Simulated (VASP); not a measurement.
Wanted: the native input for a VASP 6.6.1 run.

| Property | Result |
| --- | --- |
| Task | single point |
| Functional | r2SCAN |
| Potentials or basis | VASP PAW PBE potentials, release 64 (Cs_sv, Br) |
| Cutoff | 550 eV |
| k mesh | 6 × 6 × 6 |
| Occupations | gaussian, width 0.02 eV |
| Spin | no spin polarisation |
| Dipole correction | no |
| Further INCAR settings | ALGO = Normal; EDIFF = 1e-06; NBANDS = 15 |

CsBr:

```xyz
2
Lattice="4.3893 0.0000 0.0000 0.0000 4.3893 0.0000 0.0000 0.0000 4.3893" Properties=species:S:1:pos:R:3 pbc="T T T"
Cs    0.0000    0.0000    0.0000
Br    2.1947    2.1947    2.1947
```

These files were run (other wordings do the same):

POSCAR

```
CsBr
1.0
    4.3893097666      0.0000000000      0.0000000000
    0.0000000000      4.3893097666      0.0000000000
    0.0000000000      0.0000000000      4.3893097666
Cs Br
1 1
Direct
    0.0000000000      0.0000000000      0.0000000000
    0.5000000000      0.5000000000      0.5000000000
```

INCAR.step1

```
PREC = Accurate ; ENCUT = 550
ISMEAR = 0 ; SIGMA = 0.02
LREAL = F ; LASPH = T
NELM = 120 ; NBANDS = 15
GGA = PE ; ALGO = Normal
EDIFF = 1E-5 ; LWAVE = T
LCHARG = F ; GGA_COMPAT = F
```

INCAR.step2

```
PREC = Accurate ; ENCUT = 550
EDIFF = 1E-6 ; ISMEAR = 0
SIGMA = 0.02 ; LREAL = F
LASPH = T ; NELM = 120
ALGO = Normal ; ISIF = 2
LWAVE = F ; LCHARG = F
METAGGA = R2SCAN ; LMIXTAU = T
NBANDS = 15 ; ISTART = 1
GGA_COMPAT = F
```

KPOINTS

```
regular mesh
0
Gamma
  6 6 6
```

Potentials or basis: VASP PAW PBE potentials, release 64 (Cs_sv, Br).

Launch:

```console
$ cat potpaw_PBE.64/Cs_sv/POTCAR potpaw_PBE.64/Br/POTCAR > POTCAR
$ cp INCAR.step1 INCAR
$ mpirun -np 1 vasp_std > vasp.out
$ cp INCAR.step2 INCAR
$ mpirun -np 1 vasp_std > vasp.out
```

Results of the run:

* Pressure: -0.6 GPa
* Band gap on the k mesh: 4.98 eV, indirect (least direct gap 5.00 eV)

Caveat: the PAW data sets were made with another functional, which shifts forces and pressure a little; spin-orbit coupling is left out, which moves the levels of the heavy elements.

Wall time 79 s on 1 thread of Intel(R) Xeon(R) Platinum 8259CL CPU @ 2.50GHz (Skylake/Cascade Lake), on a shared host, peak memory 0.22 GiB.
